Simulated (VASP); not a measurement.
Here is a VASP 6.6.1 calculation.

The input INCAR:

```
PREC     = Accurate       # precision mode
ENCUT    = 520            # plane-wave cutoff, eV
EDIFF    = 1E-6           # SCF threshold, eV
ISMEAR   = 0              # smearing method
SIGMA    = 0.05           # smearing width, eV
LREAL    = F              # projectors in reciprocal space
LASPH    = T              # aspherical terms in the spheres
NELM     = 120            # most SCF steps
ALGO     = Normal         # electronic algorithm
ISIF     = 2              # what is computed and relaxed
LWAVE    = F              # write WAVECAR
LCHARG   = T              # write CHGCAR
LDIPOL   = T            
IDIPOL   = 3            
DIPOL    = 0.5 0.5 0.240
GGA      = PE             # functional
IVDW     = 12             # dispersion correction
LELF     = T              # ELF
LVHAR    = T            
LVACPOTAV= T            
NBANDS   = 26             # bands
GGA_COMPAT= F            
NELMDL   = -8
```

Contents of KPOINTS:

```
regular mesh
0
Gamma
  6 6 1
```

File POSCAR:

```
MgO
1.0
    6.5890342344      0.0000000000      0.0000000000
   -3.2945171172      5.7062710334      0.0000000000
    0.0000000000      0.0000000000     16.6500000000
Mg O
4 4
Direct
    0.1666666667      0.3333333333      0.2402402402
    0.1666666667      0.8333333333      0.2402402402
    0.6666666667      0.3333333333      0.2402402402
    0.6666666667      0.8333333333      0.2402402402
    0.3333333333      0.1666666667      0.2402402402
    0.3333333333      0.6666666667      0.2402402402
    0.8333333333      0.1666666667      0.2402402402
    0.8333333333      0.6666666667      0.2402402402
```

Potentials or basis: VASP PAW PBE potentials, release 64 (Mg, O).

Run with:

```bash
$ cat potpaw_PBE.64/Mg/POTCAR potpaw_PBE.64/O/POTCAR > POTCAR
$ mpirun -np 1 vasp_std > vasp.out
```

(1) Predict the dispersion energy per atom.

(2) What does it give for the band gap on the k mesh?

Results:

(1) -0.080 eV.

(2) 3.38 eV.

Time and hardware: the PBE+D3(BJ) single point behind this (8 atoms in its input) took 5.2 min (wall time) on one MPI rank of Intel Xeon 8481C. The host was shared with other jobs, which can slow a run.
